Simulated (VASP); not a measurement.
# SiNi (P2_13) in VASP: notebook

Runs on SiNi. Level: r2SCAN. Tasks: single point, relaxation of cell and atoms.

Everything below comes from runs of VASP 6.6.1. Logs are shortened: lines on timing, memory, paths and dates and some standing lists are left out, and cuts for length are marked.

## 1. The cell of the first run

Symmetry: P2_13, No. 198, cubic system. Conventional cell: a = 4.465 Å, b = 4.465 Å, c = 4.465 Å, α = 90.00°, β = 90.00°, γ = 90.00°. Si (site symmetry 3) has 7 Ni at 2.34 to 2.42 Å and 6 Si at 2.76 Å within 3.1 Å. Within 3.1 Å of Ni (site symmetry 3) lie 7 Si at 2.34 to 2.42 Å and 6 Ni at 2.75 Å.

## 2. Single point, r2SCAN

File POSCAR:

```
SiNi
1.0
    4.4646818038      0.0000000000      0.0000000000
    0.0000000000      4.4646818038      0.0000000000
    0.0000000000      0.0000000000      4.4646818038
Si Ni
4 4
Direct
    0.8467007008      0.8467007008      0.8467007008
    0.6532992992      0.1532992992      0.3467007008
    0.3467007008      0.6532992992      0.1532992992
    0.1532992992      0.3467007008      0.6532992992
    0.1487285300      0.1487285300      0.1487285300
    0.3512714700      0.8512714700      0.6487285300
    0.6487285300      0.3512714700      0.8512714700
    0.8512714700      0.6487285300      0.3512714700
```

File INCAR.step1:

```
SYSTEM = SiNi
  PREC = Accurate
  ENCUT = 520
  ISMEAR = 0
  SIGMA = 0.1
  LREAL = .False.
  LASPH = .True.
  NELM = 100
  NBANDS = 38
  GGA = PE
  ALGO = Normal
  EDIFF = 1E-4
  LWAVE = .True.
  LCHARG = .False.
```

File INCAR.step2:

```
SYSTEM = SiNi
  PREC = Accurate
  ENCUT = 520
  EDIFF = 1E-6
  ISMEAR = 0
  SIGMA = 0.1
  LREAL = .False.
  LASPH = .True.
  NELM = 100
  ALGO = Normal
  ISIF = 2
  LWAVE = .False.
  LCHARG = .False.
  METAGGA = R2SCAN
  LMIXTAU = .True.
  NBANDS = 38
  ISTART = 1
```

File KPOINTS:

```
Automatic mesh
0
Gamma
  4 4 4
  0 0 0
```

Potentials or basis: VASP PAW PBE potentials, release 64 (Si, Ni).

Run with:

```bash
$ cat potpaw_PBE.64/Si/POTCAR potpaw_PBE.64/Ni/POTCAR > POTCAR
$ cp INCAR.step1 INCAR
$ mpirun -np 1 vasp_std > vasp.out
$ cp INCAR.step2 INCAR
$ mpirun -np 1 vasp_std > vasp.out
```

OUTCAR:

```text
SYSTEM = SiNi
   PREC = Accurate
   ENCUT = 520
   EDIFF = 1E-6
   ISMEAR = 0
   LREAL = .False.
   LASPH = .True.
   NELM = 100
   ISIF = 2
   METAGGA = R2SCAN
   ISTART = 1

 ion  position               nearest neighbor table
   1  0.847  0.847  0.847-   5 2.34   6 2.38   7 2.38   8 2.38   7 2.42   8 2.42   6 2.42   3 2.76
                             4 2.76   2 2.76   2 2.76   4 2.76   3 2.76
   2  0.653  0.153  0.347-   6 2.34   5 2.38   7 2.38   8 2.38   7 2.42   8 2.42   5 2.42   1 2.76
                             1 2.76   3 2.76   3 2.76   4 2.76   4 2.76
   3  0.347  0.653  0.153-   7 2.34   6 2.38   5 2.38   8 2.38   8 2.42   6 2.42   5 2.42   1 2.76
                             4 2.76   2 2.76   2 2.76   4 2.76   1 2.76
   4  0.153  0.347  0.653-   8 2.34   6 2.38   7 2.38   5 2.38   6 2.42   5 2.42   7 2.42   1 2.76
                             3 2.76   2 2.76   1 2.76   2 2.76   3 2.76
   5  0.149  0.149  0.149-   1 2.34   2 2.38   3 2.38   4 2.38   3 2.42   4 2.42   2 2.42   6 2.75
                             7 2.75   8 2.75   6 2.75   8 2.75   7 2.75
   6  0.351  0.851  0.649-   2 2.34   1 2.38   3 2.38   4 2.38   3 2.42   4 2.42   1 2.42   8 2.75
                             5 2.75   5 2.75   7 2.75   7 2.75   8 2.75
   7  0.649  0.351  0.851-   3 2.34   2 2.38   1 2.38   4 2.38   4 2.42   2 2.42   1 2.42   8 2.75
                             5 2.75   8 2.75   6 2.75   6 2.75   5 2.75
   8  0.851  0.649  0.351-   4 2.34   2 2.38   3 2.38   1 2.38   2 2.42   1 2.42   3 2.42   7 2.75
                             5 2.75   7 2.75   5 2.75   6 2.75   6 2.75

  LATTYP: Found a simple cubic cell.
 ALAT       =     4.4646818038

  Lattice vectors:

 A1 = (   4.4646818038,   0.0000000000,   0.0000000000)
 A2 = (   0.0000000000,   4.4646818038,   0.0000000000)
 A3 = (   0.0000000000,   0.0000000000,   4.4646818038)

Analysis of symmetry for initial positions (statically):
=====================================================================
 Subroutine PRICEL returns:
 Original cell was already a primitive cell.

 Routine SETGRP: Setting up the symmetry group for a
 simple cubic supercell.

 Subroutine GETGRP returns: Found 12 space group operations
 (whereof  3 operations were pure point group operations)
 out of a pool of 48 trial point group operations.

The static configuration has the point symmetry C_3 .
 The point group associated with its full space group is T   .

Analysis of symmetry for dynamics (positions and initial velocities):
=====================================================================
 Subroutine PRICEL returns:
 Original cell was already a primitive cell.

 Routine SETGRP: Setting up the symmetry group for a
 simple cubic supercell.

 Subroutine GETGRP returns: Found 12 space group operations
 (whereof  3 operations were pure point group operations)
 out of a pool of 48 trial point group operations.
[... 113 lines left out ...]
   EMIN   =  10.00;   EMAX   =-10.00  energy-range for DOS
   EFERMI =   0.00;   METHOD = LEGACY
   ISMEAR =     0;   SIGMA  =   0.10  broadening in eV -4-tet -1-fermi 0-gaus
   EFERMI_NEDOS =   21; number of points for ismear=-14 and -15
   IALGO  =     38    algorithm
   IMIX   =      4    mixing-type and parameters
     AMIX     =   0.40;   BMIX     =  1.00
     AMIX_MAG =   1.60;   BMIX_MAG =  1.00
  volume/ion in A,a.u.               =      11.12        75.07
  Fermi-wavevector in a.u.,A,eV,Ry     =   1.402858  2.651017 26.776403  1.968010
  Thomas-Fermi vector in A             =   2.525578
   LORBIT       =      0    0 simple, 1 ext, 2 COOP (PROOUT), +10 PAW based schemes
   METAGGA = R2SCAN    functional components
   LHFCALC =     F    Hartree Fock is set to
   AEXX    =    0.0000 exact exchange contribution
   IVDW    =     0    specifies the selected vdW correction
   LEPSILON=     F    determine dielectric tensor
   LRPA    =     F    only Hartree local field effects (RPA)
 non-spin polarized calculation
 Gauss-broadening in eV      SIGMA  =   0.10
  energy-cutoff  :      520.00
  volume of cell :       89.00
 maximum number of plane-waves:      2440
 NGX is ok and might be reduce to    36

 number of electron      56.0000020 magnetization

 Free energy of the ion-electron system (eV)
  ---------------------------------------------------
  ext. energy  EPLUGINS =         0.00000000
  ---------------------------------------------------
  free energy    TOTEN  =       -85.81903791 eV

  energy without entropy =      -85.79810404  energy(sigma->0) =      -85.80857097

 E-fermi :  12.3740     XC(G=0): -13.7007

 val. band max:       12.3631710788   @ k =   0.2500   0.0000   0.0000
 cond. band min:      12.4102224056   @ k =   0.2500   0.0000   0.0000
 fundamental gap:      0.0470513268
 Fermi energy:        12.3739540891

 k-point     1 :       0.0000    0.0000    0.0000
  band No.  band energies     occupation
      1      -2.9311      2.00000
      2       2.8891      2.00000
      3       2.8891      2.00000
      4       2.8891      2.00000
      5       5.4984      2.00000
      6       5.4984      2.00000
[... 440 lines left out ...]
     37      19.1774      0.00000
     38      19.1774      0.00000

------------------------ aborting loop because EDIFF is reached ----------------------------------------

  FORCE on cell =-STRESS in cart. coord.  units (eV):
  Direction    XX          YY          ZZ          XY          YZ          ZX
  --------------------------------------------------------------------------------------
  -------------------------------------------------------------------------------------
  Total        0.0040082      0.0040082      0.0040082      0.0000000      0.0000000     -0.0000000
  in kB        0.0721579      0.0721579      0.0721579      0.0000000      0.0000000     -0.0000000
  external PRESSURE =       0.0721579 kB  Pullay stress =       0.0000000 kB

 VOLUME and BASIS-vectors are now :
 -----------------------------------------------------------------------------
  energy-cutoff  :      520.00
  volume of cell :       89.00
      direct lattice vectors                 reciprocal lattice vectors
     4.464681804  0.000000000  0.000000000     0.223980128  0.000000000  0.000000000
     0.000000000  4.464681804  0.000000000     0.000000000  0.223980128  0.000000000
     0.000000000  0.000000000  4.464681804     0.000000000  0.000000000  0.223980128

 POSITION                                       TOTAL-FORCE (eV/Angst)
 -----------------------------------------------------------------------------------
      3.78025      3.78025      3.78025         0.007836      0.007836      0.007836
      2.91677      0.68443      1.54791        -0.007836     -0.007836      0.007836
      1.54791      2.91677      0.68443         0.007836     -0.007836     -0.007836
      0.68443      1.54791      2.91677        -0.007836      0.007836     -0.007836
      0.66403      0.66403      0.66403         0.004812      0.004812      0.004812
      1.56832      3.80066      2.89637        -0.004812     -0.004812      0.004812
      2.89637      1.56832      3.80066         0.004812     -0.004812     -0.004812
      3.80066      2.89637      1.56832        -0.004812      0.004812     -0.004812
 -----------------------------------------------------------------------------------
    total drift:                                0.000001      0.000000     -0.000000

  FREE ENERGIE OF THE ION-ELECTRON SYSTEM (eV)
  ---------------------------------------------------
  free  energy   TOTEN  =       -85.8190379081 eV

  energy  without entropy=      -85.7981040399  energy(sigma->0) =      -85.80857097
```

OSZICAR.step1:

```text
N       E                     dE             d eps       ncg     rms          rms(c)
DAV:   1     0.375040169616E+03    0.37504E+03   -0.24082E+04   836   0.177E+03
DAV:   2    -0.202766320451E+02   -0.39532E+03   -0.38007E+03   836   0.373E+02
DAV:   3    -0.515620663152E+02   -0.31285E+02   -0.29972E+02   932   0.124E+02
DAV:   4    -0.526457377864E+02   -0.10837E+01   -0.10737E+01  1048   0.212E+01
DAV:   5    -0.526805647703E+02   -0.34827E-01   -0.34812E-01  1010   0.364E+00    0.273E+01
DAV:   6    -0.581388964850E+02   -0.54583E+01   -0.10304E+02  1006   0.145E+02    0.313E+01
DAV:   7    -0.466290825181E+02    0.11510E+02   -0.36181E+01   994   0.970E+01    0.604E+00
DAV:   8    -0.468357537400E+02   -0.20667E+00   -0.43330E+00  1222   0.135E+01    0.370E+00
DAV:   9    -0.467205103306E+02    0.11524E+00   -0.37586E-01  1014   0.854E+00    0.688E-01
DAV:  10    -0.467201322008E+02    0.37813E-03   -0.21093E-02   948   0.109E+00    0.335E-01
DAV:  11    -0.467193079189E+02    0.82428E-03   -0.23457E-03  1258   0.641E-01    0.744E-02
DAV:  12    -0.467192618620E+02    0.46057E-04   -0.30052E-04   672   0.134E-01
   1 F= -.46719262E+02 E0= -.46706976E+02  d E =-.245708E-01
```

Run time: 71 s. Hardware: 1 thread of Intel Xeon 6975P-C (Granite Rapids), shared host; peak memory 0.22 GiB.

What came out:

```yaml
Free_energy: -85.8190 eV
Pressure: 0.0 GPa
Largest_force: 0.014 eV/Å
Band_gap_on_the_k_mesh: zero (bands 28 and 29 overlap by 1.34 eV)
```

Forces in eV/Å, atoms in the order of the input:
```
Si   0.008  0.008  0.008
Si  -0.008 -0.008  0.008
Si   0.008 -0.008 -0.008
Si  -0.008  0.008 -0.008
Ni   0.005  0.005  0.005
Ni  -0.005 -0.005  0.005
Ni   0.005 -0.005 -0.005
Ni  -0.005  0.005 -0.005
```

Caveat: the PAW data sets were made with another functional, which shifts forces and pressure a little. Spin polarisation is off, so any magnetic state and its effect on volume and gap are missing.

## 3. Single point, r2SCAN

File POSCAR:

```
SiNi
1.0
    4.4648002886      0.0000000000      0.0000000000
    0.0000000000      4.4648002886      0.0000000000
    0.0000000000      0.0000000000      4.4648002886
Si Ni
4 4
Direct
    0.8467721489      0.8467721489      0.8467721489
    0.6532278511      0.1532278511      0.3467721489
    0.3467721489      0.6532278511      0.1532278511
    0.1532278511      0.3467721489      0.6532278511
    0.1487207753      0.1487207753      0.1487207753
    0.3512792247      0.8512792247      0.6487207753
    0.6487207753      0.3512792247      0.8512792247
    0.8512792247      0.6487207753      0.3512792247
```

File INCAR.step1:

```
PREC = Accurate
ENCUT = 520
ISMEAR = 0
SIGMA = 0.1
LREAL = False
LASPH = True
NELM = 100
NBANDS = 38
GGA = PE
ALGO = Normal
EDIFF = 1E-4
LWAVE = True
LCHARG = False
```

File INCAR.step2:

```
PREC = Accurate
ENCUT = 520
EDIFF = 1E-6
ISMEAR = 0
SIGMA = 0.1
LREAL = False
LASPH = True
NELM = 100
ALGO = Normal
ISIF = 2
LWAVE = False
LCHARG = True
METAGGA = R2SCAN
LMIXTAU = True
LELF = True
LVHAR = True
NBANDS = 38
ISTART = 1
```

File KPOINTS:

```
Automatic mesh
0
Gamma
  8 8 8
```

Potentials or basis: VASP PAW PBE potentials, release 64 (Si, Ni).

Run with:

```bash
$ cat potpaw_PBE.64/Si/POTCAR potpaw_PBE.64/Ni/POTCAR > POTCAR
$ cp INCAR.step1 INCAR
$ mpirun -np 1 vasp_std > vasp.out
$ cp INCAR.step2 INCAR
$ mpirun -np 1 vasp_std > vasp.out
```

Run time: 4.2 min. Hardware: 1 thread of Intel Xeon 6975P-C (Granite Rapids), shared host; peak memory 0.28 GiB.

It converged, with:

```
Free energy            : -85.8643 eV
Pressure               : 0.1 GPa
Largest force          : 0.013 eV/Å
Band gap on the k mesh : zero (bands 28 and 29 overlap by 1.34 eV)
```

Forces on the atoms (eV/Å):
```
Si   0.008  0.008  0.008
Si  -0.008 -0.008  0.008
Si   0.008 -0.008 -0.008
Si  -0.008  0.008 -0.008
Ni   0.000  0.000  0.000
Ni   0.000  0.000  0.000
Ni   0.000  0.000  0.000
Ni   0.000  0.000  0.000
```

Levels at points of the mesh, in eV from the Fermi level:
| k point | band 26 | band 27 | band 28 | band 29 | band 30 | band 31 |
| --- | --- | --- | --- | --- | --- | --- |
| (0.00, 0.00, 0.00) | -1.76 | -1.76 | 1.16 | 1.16 | 1.16 | 1.40 |
| (0.50, 0.00, 0.00) | -2.17 | -0.72 | -0.72 | -0.18 | -0.18 | 2.95 |
| (0.50, 0.50, 0.00) | -1.70 | -1.08 | -1.08 | 0.42 | 0.42 | 0.94 |
| (0.50, 0.50, 0.50) | -1.96 | -1.96 | -1.96 | 4.67 | 4.67 | 4.67 |

Caveat: the PAW data sets were made with another functional, which shifts forces and pressure a little.

## 4. Relaxation of cell and atoms, r2SCAN

This run uses another cell than the first one, of 11.37 Å³/atom.

File POSCAR:

```
SiNi
1.0
    4.4967800000      0.0000000000      0.0000000000
    0.0000000000      4.4967800000      0.0000000000
    0.0000000000      0.0000000000      4.4967800000
Si Ni
4 4
Direct
    0.8601000000      0.8601000000      0.8601000000
    0.6399000000      0.1399000000      0.3601000000
    0.3601000000      0.6399000000      0.1399000000
    0.1399000000      0.3601000000      0.6399000000
    0.1470000000      0.1470000000      0.1470000000
    0.3530000000      0.8530000000      0.6470000000
    0.6470000000      0.3530000000      0.8530000000
    0.8530000000      0.6470000000      0.3530000000
```

File INCAR.step1:

```
PREC = Accurate ; ENCUT = 600
ISMEAR = 0 ; SIGMA = 0.1
LREAL = F ; LASPH = T
NELM = 100 ; GGA = PE
ALGO = Normal ; EDIFF = 1E-4
LWAVE = T ; LCHARG = F
```

File INCAR.step2:

```
PREC = Accurate ; ENCUT = 600
EDIFF = 1E-6 ; ISMEAR = 0
SIGMA = 0.1 ; LREAL = F
LASPH = T ; NELM = 100
ALGO = Normal ; ISIF = 3
LWAVE = F ; LCHARG = F
METAGGA = R2SCAN ; LMIXTAU = T
IBRION = 2 ; NSW = 90
EDIFFG = -0.04 ; ISTART = 1
```

File KPOINTS:

```
Automatic mesh
0
Gamma
  4 4 4
```

Run with:

```bash
$ cat potpaw_PBE.64/Si/POTCAR potpaw_PBE.64/Ni/POTCAR > POTCAR
$ cp INCAR.step1 INCAR
$ mpirun -np 1 vasp_std > vasp.out
$ cp INCAR.step2 INCAR
$ mpirun -np 1 vasp_std > vasp.out
```

It took 6.3 min on 1 thread of Intel Xeon 6975P-C (Granite Rapids), shared host; peak memory 0.23 GiB.

It converged, with:

```yaml
Free_energy: -85.8214 eV
Relaxed_volume: 11.11 Å³/atom
Relaxed_cell: a = 4.463 Å, b = 4.463 Å, c = 4.463 Å, α = 90.00°, β = 90.00°, γ = 90.00°
Space_group_after_relaxing_to_0.1_Å: P2_13 (No. 198)
Energy_gained_by_relaxing: 34.3 meV/atom
Ionic_steps: 8
Pressure_after_relaxing: 0.1 GPa
Largest_force_after_relaxing: 0.034 eV/Å
Band_gap_on_the_k_mesh: zero (bands 28 and 29 overlap by 1.34 eV)
```

Forces on the atoms (eV/Å):
```
Si   0.012  0.012  0.012
Si  -0.012 -0.012  0.012
Si   0.012 -0.012 -0.012
Si  -0.012  0.012 -0.012
Ni  -0.020 -0.020 -0.020
Ni   0.020  0.020 -0.020
Ni  -0.020  0.020  0.020
Ni   0.020 -0.020  0.020
```

The path:
```csv
step,energy change (eV),largest force (eV/Å),pressure (GPa),volume (Å³)
1,0.0000,1.1841,-3.07,90.93
2,-0.2214,0.5399,2.05,88.10
3,-0.2363,0.3000,4.27,87.13
4,-0.2612,0.1199,-2.48,90.07
5,-0.2736,0.0575,-0.04,88.97
6,-0.2736,0.0589,-0.18,89.00
7,-0.2742,0.0437,-0.03,88.94
8,-0.2745,0.0341,0.08,88.90
```

Final structure:
```xyz
8
Lattice="4.4630 0.0000 0.0000 0.0000 4.4630 0.0000 0.0000 0.0000 4.4630" Properties=species:S:1:pos:R:3 pbc="T T T"
Si    3.7788    3.7788    3.7788
Si    2.9157    0.6842    1.5473
Si    1.5473    2.9157    0.6842
Si    0.6842    1.5473    2.9157
Ni    0.6683    0.6683    0.6683
Ni    1.5632    3.7948    2.8998
Ni    2.8998    1.5632    3.7948
Ni    3.7948    2.8998    1.5632
```

Levels at points of the mesh, in eV from the Fermi level:
```csv
k point,band 24,band 25,band 26,band 27,band 28,band 29,band 30,band 31,band 32,band 33
"(0.00, 0.00, 0.00)",-2.51,-1.83,-1.83,-1.83,1.10,1.10,1.10,1.33,1.33,2.03
"(0.50, 0.00, 0.00)",-2.39,-2.24,-2.24,-0.79,-0.79,-0.25,-0.25,2.88,2.88,3.06
"(0.50, 0.50, 0.00)",-2.68,-1.77,-1.77,-1.15,-1.15,0.35,0.35,0.87,0.87,4.13
"(0.50, 0.50, 0.50)",-2.92,-2.04,-2.04,-2.04,-2.04,4.62,4.62,4.62,4.62,4.77
```

Caveat: the PAW data sets were made with another functional, which shifts forces and pressure a little.

## 5. Overview

| task | cell | k mesh | cutoff (eV) | gap on the mesh (eV) | pressure (GPa) | largest force (eV/Å) |
| --- | --- | --- | --- | --- | --- | --- |
| single point | a = 4.465 Å, 8 atoms, atomic positions A | 4 × 4 × 4 | 520 | none | 0.0 | 0.01 |
| single point | a = 4.465 Å, 8 atoms, atomic positions B | 8 × 8 × 8 | 520 | none | 0.1 | 0.01 |
| relaxation of cell and atoms | relaxed from a = 4.497 Å, 8 atoms, atomic positions C | 4 × 4 × 4 | 600 | none | 0.1 | 0.03 |

Alike in all rows: level r2SCAN; potentials or basis VASP PAW PBE potentials, release 64 (Si, Ni); no spin polarisation; smearing gaussian 0.1 eV.

Caveats: the PAW data sets were made with another functional, which shifts forces and pressure a little.

Absolute energies hang on the potentials; compare differences alone.

The gap in the log of VASP goes by the Fermi energy; the results here count the filled bands.